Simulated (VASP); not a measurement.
# HN2Cl in VASP: a series of runs

HN2Cl is run at these levels: PBEsol; tasks: single point.

All numbers are computed with VASP 6.6.1; they aren't measurements. Logs are shortened: lines on timing, memory, paths and dates and some standing lists are left out, and cuts for length are marked.

### 1 The cell of the first run

The cell holds a disordered packing, 20 atoms: a = 8.432 Å, b = 8.432 Å, c = 8.432 Å, α = 90.00°, β = 90.00°, γ = 90.00°.

### 2 Single point, PBEsol

Input file INCAR:

```
SYSTEM = HN2Cl
  ALGO = Normal
  EDIFF = 1E-7
  ENCUT = 520
  GGA = PS
  ISIF = 2
  ISMEAR = -1
  LASPH = .TRUE.
  LCHARG = .FALSE.
  LREAL = Auto
  LWAVE = .FALSE.
  NBANDS = 61
  NELM = 100
  PREC = Accurate
  SIGMA = 0.05
```

Input file KPOINTS:

```
k-points
0
G
  1 1 1
  0 0 0
```

Input file POSCAR:

```
HN2Cl
1.0
    8.4319830000      0.0000000000      0.0000000000
    0.0000000000      8.4319830000      0.0000000000
    0.0000000000      0.0000000000      8.4319830000
N Cl H
10 5 5
Direct
    0.1351757944      0.8888182056      0.3251785493
    0.1270519639      0.8220011829      0.4393035422
    0.7940243713      0.1970947996      0.5280964158
    0.7836234964      0.0942245733      0.4466090598
    0.2819740030      0.2368007621      0.6440003496
    0.3920192913      0.1714424709      0.6667233556
    0.3728778865      0.5837772681      0.6647190821
    0.3454821956      0.5471548033      0.5454707392
    1.0243023498      0.4887106627      0.9262945620
    1.0991246069      0.5633313065      1.0097506126
    0.4761276203      0.3870856950      0.2106028914
    0.1152635151      0.0613497442      0.0056570323
    0.7777174124      0.6407982559      0.2450550481
    0.3759376650      0.7646362665      0.1232450303
    0.7929925855      0.8497882408      0.7996221055
    0.3887104611      0.4887581011      0.2855318850
    0.1813215231      0.0740158039      0.1591440590
    0.6666996364      0.6644700304      0.1496563738
    0.4011274691      0.6743965210     -0.0067481161
    0.7103904265      0.8673167391      0.6775037379
```

Potentials or basis: VASP PAW PBE potentials, release 64 (N, Cl, H).

Run with:

```console
cat potpaw_PBE.64/N/POTCAR potpaw_PBE.64/Cl/POTCAR potpaw_PBE.64/H/POTCAR > POTCAR
mpirun -np 1 vasp_gam > vasp.out
```

OUTCAR:

```text
SYSTEM = HN2Cl
   EDIFF = 1E-7
   ENCUT = 520
   GGA = PS
   ISIF = 2
   ISMEAR = -1
   LASPH = .TRUE.
   LREAL = Auto
   NELM = 100
   PREC = Accurate

 ion  position               nearest neighbor table
   1  0.135  0.889  0.325-   2 1.12
   2  0.127  0.822  0.439-   1 1.12
   3  0.794  0.197  0.528-   4 1.11
   4  0.784  0.094  0.447-   3 1.11
   5  0.282  0.237  0.644-   6 1.10
   6  0.392  0.171  0.667-   5 1.10
   7  0.373  0.584  0.665-   8 1.08
   8  0.345  0.547  0.545-   7 1.08
   9  0.024  0.489  0.926-  10 1.14
  10  0.099  0.563  0.010-   9 1.14
  11  0.476  0.387  0.211-  16 1.30
  12  0.115  0.061  0.006-  17 1.41
  13  0.778  0.641  0.245-  18 1.25
  14  0.376  0.765  0.123-  19 1.35
  15  0.793  0.850  0.800-  20 1.25
  16  0.389  0.489  0.286-  11 1.30
  17  0.181  0.074  0.159-  12 1.41
  18  0.667  0.664  0.150-  13 1.25
  19  0.401  0.674  0.993-  14 1.35
  20  0.710  0.867  0.678-  15 1.25

  LATTYP: Found a simple cubic cell.
 ALAT       =     8.4319830000

  Lattice vectors:

 A1 = (   8.4319830000,   0.0000000000,   0.0000000000)
 A2 = (   0.0000000000,   8.4319830000,   0.0000000000)
 A3 = (   0.0000000000,   0.0000000000,   8.4319830000)

Analysis of symmetry for initial positions (statically):
=====================================================================
 Subroutine PRICEL returns:
 Original cell was already a primitive cell.

 Routine SETGRP: Setting up the symmetry group for a
 simple cubic supercell.

 Subroutine GETGRP returns: Found  1 space group operations
 (whereof  1 operations were pure point group operations)
 out of a pool of 48 trial point group operations.

The static configuration has the point symmetry C_1 .

Analysis of symmetry for dynamics (positions and initial velocities):
=====================================================================
 Subroutine PRICEL returns:
 Original cell was already a primitive cell.

 Routine SETGRP: Setting up the symmetry group for a
 simple cubic supercell.

 Subroutine GETGRP returns: Found  1 space group operations
 (whereof  1 operations were pure point group operations)
 out of a pool of 48 trial point group operations.

The dynamic configuration has the point symmetry C_1 .

 Subroutine INISYM returns: Found  1 space group operations
 (whereof  1 operations are pure point group operations),
 and found     1 'primitive' translations

----------------------------------------------------------------------------------------

                                     Primitive cell

  volume of cell :     599.5000

  direct lattice vectors                    reciprocal lattice vectors
     8.431983000  0.000000000  0.000000000     0.118596065  0.000000000  0.000000000
     0.000000000  8.431983000  0.000000000     0.000000000  0.118596065  0.000000000
     0.000000000  0.000000000  8.431983000     0.000000000  0.000000000  0.118596065

  length of vectors
     8.431983000  8.431983000  8.431983000     0.118596065  0.118596065  0.118596065

  position of ions in fractional coordinates (direct lattice)
     0.135175794  0.888818206  0.325178549
     0.127051964  0.822001183  0.439303542
     0.794024371  0.197094800  0.528096416
     0.783623496  0.094224573  0.446609060
     0.281974003  0.236800762  0.644000350
     0.392019291  0.171442471  0.666723356
     0.372877886  0.583777268  0.664719082
     0.345482196  0.547154803  0.545470739
     0.024302350  0.488710663  0.926294562
     0.099124607  0.563331306  0.009750613
     0.476127620  0.387085695  0.210602891
     0.115263515  0.061349744  0.005657032
     0.777717412  0.640798256  0.245055048
     0.375937665  0.764636266  0.123245030
     0.792992586  0.849788241  0.799622105
     0.388710461  0.488758101  0.285531885
     0.181321523  0.074015804  0.159144059
     0.666699636  0.664470030  0.149656374
     0.401127469  0.674396521  0.993251884
     0.710390426  0.867316739  0.677503738

  ion indices of the primitive-cell ions
   primitive index   ion index
                 1           1
                 2           2
                 3           3
                 4           4
                 5           5
                 6           6
                 7           7
                 8           8
                 9           9
                10          10
                11          11
                12          12
                13          13
                14          14
                15          15
                16          16
                17          17
                18          18
                19          19
                20          20

----------------------------------------------------------------------------------------

 KPOINTS: k-points

Automatic generation of k-mesh.
 Grid dimensions read from file:
 generate k-points for:    1    1    1

 Generating k-lattice:

  Cartesian coordinates                     Fractional coordinates (reciprocal lattice)
     0.118596065  0.000000000  0.000000000     1.000000000  0.000000000  0.000000000
     0.000000000  0.118596065  0.000000000     0.000000000  1.000000000  0.000000000
     0.000000000  0.000000000  0.118596065     0.000000000  0.000000000  1.000000000

  Length of vectors
     0.118596065  0.118596065  0.118596065

  Shift w.r.t. Gamma in fractional coordinates (k-lattice)
     0.000000000  0.000000000  0.000000000

 Subroutine IBZKPT returns following result:
 ===========================================

 Found      1 irreducible k-points:

 Following reciprocal coordinates:
            Coordinates               Weight
  0.000000  0.000000  0.000000      1.000000
   k-points           NKPTS =      1   k-points in BZ     NKDIM =      1   number of bands    NBANDS=     61
   number of dos      NEDOS =    301   number of ions     NIONS =     20
   total plane-waves  NPLWV = 262144
   dimension x,y,z NGX =    64 NGY =   64 NGZ =   64
   dimension x,y,z NGXF=   128 NGYF=  128 NGZF=  128
   ions per type =              10   5   5
   NGX,Y,Z   is equivalent  to a cutoff of  12.62, 12.62, 12.62 a.u.
   NGXF,Y,Z  is equivalent  to a cutoff of  25.24, 25.24, 25.24 a.u.
 SYSTEM =  HN2Cl
   PREC   = accura    normal or accurate (medium, high low for compatibility)
   ISTART =      0    job   : 0-new  1-cont  2-samecut
   ICHARG =      2    charge: 1-file 2-atom 10-const
   ISPIN  =      1    spin polarized calculation?
   LNONCOLLINEAR =      F non collinear calculations
   LSORBIT =      F    spin-orbit coupling
   LASPH  =      T    aspherical Exc in radial PAW
   ENCUT  =  520.0 eV  38.22 Ry    6.18 a.u.  15.68 15.68 15.68*2*pi/ulx,y,z
   NELM   =    100;   NELMIN=  2; NELMDL= -5     # of ELM steps
   EDIFF  = 0.1E-06   stopping-criterion for ELM
   LREAL  =      T    real-space projection
   EDIFFG = 0.1E-05   stopping-criterion for IOM
   NSW    =      0    number of steps for IOM
   IBRION =     -1    ionic relax: 0-MD 1-quasi-New 2-CG
   NFREE  =      0    steps in history (QN), initial steepest desc. (CG)
   ISIF   =      2    stress and relaxation
   ISYM   =      2    0-nonsym 1-usesym 2-fastsym
   POTIM  = 0.5000    time-step for ionic-motion
   TEBEG  =    0.0;   TEEND  =   0.0 temperature during run
   PSTRESS=    0.0 pullay stress
   NELECT =      90.0000    total number of electrons
   NUPDOWN=      -1.0000    fix difference up-down
   EMIN   =  10.00;   EMAX   =-10.00  energy-range for DOS
   EFERMI =   0.00;   METHOD = LEGACY
   ISMEAR =    -1;   SIGMA  =   0.05  broadening in eV -4-tet -1-fermi 0-gaus
   EFERMI_NEDOS =   21; number of points for ismear=-14 and -15
   IALGO  =     38    algorithm
   IMIX   =      4    mixing-type and parameters
     AMIX     =   0.40;   BMIX     =  1.00
     AMIX_MAG =   1.60;   BMIX_MAG =  1.00
  volume/ion in A,a.u.               =      29.97       202.28
  Fermi-wavevector in a.u.,A,eV,Ry     =   0.870080  1.644213 10.300148  0.757040
  Thomas-Fermi vector in A             =   1.988994
   LORBIT       =      0    0 simple, 1 ext, 2 COOP (PROOUT), +10 PAW based schemes
   GGA     = PS    functional components
   LHFCALC =     F    Hartree Fock is set to
   AEXX    =    0.0000 exact exchange contribution
   IVDW    =     0    specifies the selected vdW correction
   LEPSILON=     F    determine dielectric tensor
   LRPA    =     F    only Hartree local field effects (RPA)
 non-spin polarized calculation
  energy-cutoff  :      520.00
  volume of cell :      599.50
 maximum number of plane-waves:      8068
 NGX is ok and might be reduce to    64

 number of electron      89.9999995 magnetization

 Free energy of the ion-electron system (eV)
  ---------------------------------------------------
  ext. energy  EPLUGINS =         0.00000000
  ---------------------------------------------------
  free energy    TOTEN  =      -115.33934805 eV

  energy without entropy =     -115.33934805  energy(sigma->0) =     -115.33934805

 E-fermi :  -3.1175     XC(G=0):  -5.3828

 val. band max:       -4.3223378574   @ k =   0.0000   0.0000   0.0000
 cond. band min:       0.2009875859   @ k =   0.0000   0.0000   0.0000
 fundamental gap:      4.5233254433
 Fermi energy:        -3.1175274297

 k-point     1 :       0.0000    0.0000    0.0000
  band No.  band energies     occupation
      1     -26.2923      2.00000
      2     -25.5610      2.00000
      3     -25.4614      2.00000
      4     -25.2109      2.00000
      5     -24.5712      2.00000
      6     -18.3726      2.00000
      7     -18.2755      2.00000
      8     -18.0622      2.00000
      9     -17.9592      2.00000
     10     -17.3614      2.00000
     11     -11.1259      2.00000
     12     -10.9786      2.00000
     13     -10.5655      2.00000
     14     -10.4721      2.00000
     15     -10.4565      2.00000
     16      -9.6312      2.00000
     17      -9.4564      2.00000
     18      -9.2335      2.00000
     19      -8.9862      2.00000
     20      -8.9210      2.00000
     21      -8.8517      2.00000
     22      -8.8086      2.00000
     23      -8.6989      2.00000
     24      -8.6953      2.00000
     25      -8.5835      2.00000
     26      -8.5359      2.00000
     27      -8.4921      2.00000
     28      -8.2346      2.00000
     29      -8.1578      2.00000
     30      -8.1317      2.00000
     31      -7.7350      2.00000
     32      -7.2912      2.00000
     33      -7.1946      2.00000
     34      -7.1241      2.00000
     35      -6.9946      2.00000
     36      -5.6990      2.00000
     37      -5.3464      2.00000
     38      -5.2061      2.00000
     39      -5.0663      2.00000
     40      -5.0279      2.00000
     41      -4.8788      2.00000
     42      -4.7819      2.00000
     43      -4.5573      2.00000
     44      -4.4185      2.00000
     45      -4.3223      2.00000
     46       0.2010      0.00000
     47       0.2452      0.00000
     48       0.4735      0.00000
     49       0.6820      0.00000
     50       0.7635      0.00000
     51       0.7968      0.00000
     52       0.8258      0.00000
     53       0.8698      0.00000
     54       0.9572      0.00000
     55       1.1591      0.00000
     56       1.4933      0.00000
     57       2.1189      0.00000
 [bands above 57 left out]

------------------------ aborting loop because EDIFF is reached ----------------------------------------

  FORCE on cell =-STRESS in cart. coord.  units (eV):
  Direction    XX          YY          ZZ          XY          YZ          ZX
  --------------------------------------------------------------------------------------
  -------------------------------------------------------------------------------------
  Total        3.3856245      1.8363299      1.9254762     -2.0722802     -1.2964461      1.0143784
  in kB        9.0481585      4.9076335      5.1458789     -5.5382161     -3.4647817      2.7109494
  external PRESSURE =       6.3672236 kB  Pullay stress =       0.0000000 kB

 VOLUME and BASIS-vectors are now :
 -----------------------------------------------------------------------------
  energy-cutoff  :      520.00
  volume of cell :      599.50
      direct lattice vectors                 reciprocal lattice vectors
     8.431983000  0.000000000  0.000000000     0.118596065  0.000000000  0.000000000
     0.000000000  8.431983000  0.000000000     0.000000000  0.118596065  0.000000000
     0.000000000  0.000000000  8.431983000     0.000000000  0.000000000  0.118596065

 POSITION                                       TOTAL-FORCE (eV/Angst)
 -----------------------------------------------------------------------------------
      1.13980      7.49450      2.74190        -0.099560     -0.375868      1.170772
      1.07130      6.93110      3.70420        -0.046118      0.380969     -0.666850
      6.69520      1.66190      4.45290         0.024606      0.256345      0.133484
      6.60750      0.79450      3.76580        -0.026669     -0.199318     -0.153642
      2.37760      1.99670      5.43020        -2.160273      1.066244     -0.405900
      3.30550      1.44560      5.62180         2.128449     -1.329150      0.434643
      3.14410      4.92240      5.60490         1.293155      1.772378      5.607537
      2.91310      4.61360      4.59940        -1.234448     -1.493751     -5.537107
      0.20492      4.12080      7.81050         1.837675      1.821570      1.981987
      0.83582      4.75000      0.08222        -2.025619     -2.006518     -2.102730
      4.01470      3.26390      1.77580        -0.174161     -0.322737     -0.023192
      0.97190      0.51730      0.04770         0.946283      0.476469      2.131472
      6.55770      5.40320      2.06630         1.227323     -0.096817      0.969914
      3.16990      6.44740      1.03920         0.685457     -0.734997     -1.358302
      6.68650      7.16540      6.74240         0.636631     -0.157422      1.010567
      3.27760      4.12120      2.40760         0.073409     -0.063691     -0.058650
      1.52890      0.62410      1.34190        -1.066644     -0.229618     -2.525846
      5.62160      5.60280      1.26190        -1.087339      0.269562     -0.817989
      3.38230      5.68650      8.37508        -0.275904      0.837798      1.202043
      5.99000      7.31320      5.71270        -0.656253      0.128555     -0.992210
 -----------------------------------------------------------------------------------
    total drift:                                0.001414     -0.000113      0.002372

  FREE ENERGIE OF THE ION-ELECTRON SYSTEM (eV)
  ---------------------------------------------------
  free  energy   TOTEN  =      -115.3393480458 eV

  energy  without entropy=     -115.3393480457  energy(sigma->0) =     -115.33934805
```

Wall time 58 s (1 thread of Intel Xeon 6975P-C (Granite Rapids), shared host); peak memory 0.54 GiB.

What came out:

* Free energy: -115.3393 eV
* Pressure: 0.6 GPa
* Largest force: 6.021 eV/Å

Forces on the atoms (eV/Å):
```
N   -0.100 -0.376  1.171
N   -0.046  0.381 -0.667
N    0.025  0.256  0.133
N   -0.027 -0.199 -0.154
N   -2.160  1.066 -0.406
N    2.128 -1.329  0.435
N    1.293  1.772  5.608
N   -1.234 -1.494 -5.537
N    1.838  1.822  1.982
N   -2.026 -2.007 -2.103
Cl  -0.174 -0.323 -0.023
Cl   0.946  0.476  2.131
Cl   1.227 -0.097  0.970
Cl   0.685 -0.735 -1.358
Cl   0.637 -0.157  1.011
H    0.073 -0.064 -0.059
H   -1.067 -0.230 -2.526
H   -1.087  0.270 -0.818
H   -0.276  0.838  1.202
H   -0.656  0.129 -0.992
```

Stress tensor (GPa, compression positive):
```
 0.90 -0.55  0.27
-0.55  0.49 -0.35
 0.27 -0.35  0.51
```

Caveat: the k points lie up to 0.75 Å⁻¹ apart; the standard files for N, O and F lose accuracy on very short bonds; the PAW data sets were made with another functional, which shifts forces and pressure a little.

(Continued in part 2 of 2.)
